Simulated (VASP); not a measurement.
Wanted: the native input for a VASP 6.6.1 run.

- Task: single point
- Functional: r2SCAN
- Potentials or basis: VASP PAW PBE potentials, release 64 (Ti_sv, O)
- Cutoff: 660 eV
- k mesh: 8 × 6 × 4
- Occupations: gaussian, width 0.01 eV
- Spin: no spin polarisation
- Dipole correction: no
- Further INCAR settings: ALGO = Normal; EDIFF = 1e-06; NBANDS = 46

The system is TiO2.

```xyz
9
Lattice="2.9683 0.0000 0.0000 0.0002 4.7076 0.0000 1.4836 0.2424 7.0835" Properties=species:S:1:pos:R:3 pbc="T T T"
Ti    0.0111    0.0020    0.0050
Ti    1.4933    2.3377    2.2452
Ti    2.9797    2.6161    4.8486
O     1.4969    0.9041    0.9105
O     2.9795    1.5111    3.2009
O     1.4967    1.6498    5.7110
O     2.9804    3.3042    1.3825
O     1.4963    3.4427    3.8925
O     2.9811    4.0496    6.1826
```

One way to write it, as run:

POSCAR

```
TiO2
1.0
    2.9682645463      0.0000000000      0.0000000000
    0.0002080834      4.7076067549      0.0000000000
    1.4835696211      0.2423534620      7.0834647979
Ti O
3 6
Direct
    0.0033718700      0.0003888100      0.0007031900
    0.3446402100      0.4802596500      0.3169598700
    0.6617081400      0.5204743600      0.6844963600
    0.4400381600      0.1854376900      0.1285388000
    0.7779263400      0.2977287500      0.4518780700
    0.1012362400      0.3089534200      0.8062432200
    0.9064972100      0.6918369900      0.1951715700
    0.2294071500      0.7030072800      0.5495147300
    0.5680256700      0.8153000600      0.8728271800
```

INCAR.step1

```
SYSTEM = TiO2
PREC = Accurate
ENCUT = 660
ISMEAR = 0
SIGMA = 0.01
LREAL = .FALSE.
LASPH = .TRUE.
NELM = 120
NBANDS = 46
GGA = PE
ALGO = Normal
EDIFF = 1E-5
LWAVE = .TRUE.
LCHARG = .FALSE.
GGA_COMPAT = .FALSE.
```

INCAR.step2

```
SYSTEM = TiO2
PREC = Accurate
ENCUT = 660
EDIFF = 1E-6
ISMEAR = 0
SIGMA = 0.01
LREAL = .FALSE.
LASPH = .TRUE.
NELM = 120
ALGO = Normal
ISIF = 2
LWAVE = .FALSE.
LCHARG = .TRUE.
METAGGA = R2SCAN
LMIXTAU = .TRUE.
LELF = .TRUE.
LVHAR = .TRUE.
NBANDS = 46
ISTART = 1
GGA_COMPAT = .FALSE.
```

KPOINTS

```
regular mesh
0
G
  8 6 4
  0 0 0
```

Potentials or basis: VASP PAW PBE potentials, release 64 (Ti_sv, O).

Command:

```bash
$ cat potpaw_PBE.64/Ti_sv/POTCAR potpaw_PBE.64/O/POTCAR > POTCAR
$ cp INCAR.step1 INCAR
$ mpirun -np 1 vasp_std > vasp.out
$ cp INCAR.step2 INCAR
$ mpirun -np 1 vasp_std > vasp.out
```

It gave:

- Pressure: -0.2 GPa
- Largest force: 0.049 eV/Å
- Band gap on the k mesh: 2.63 eV (least direct gap 2.69 eV)

Caveat: the PAW data sets were made with another functional, which shifts forces and pressure a little.

Wall time 28 min on 1 thread of Intel(R) Xeon(R) Platinum 8488C (Sapphire Rapids), on a shared host, peak memory 0.6 GiB.
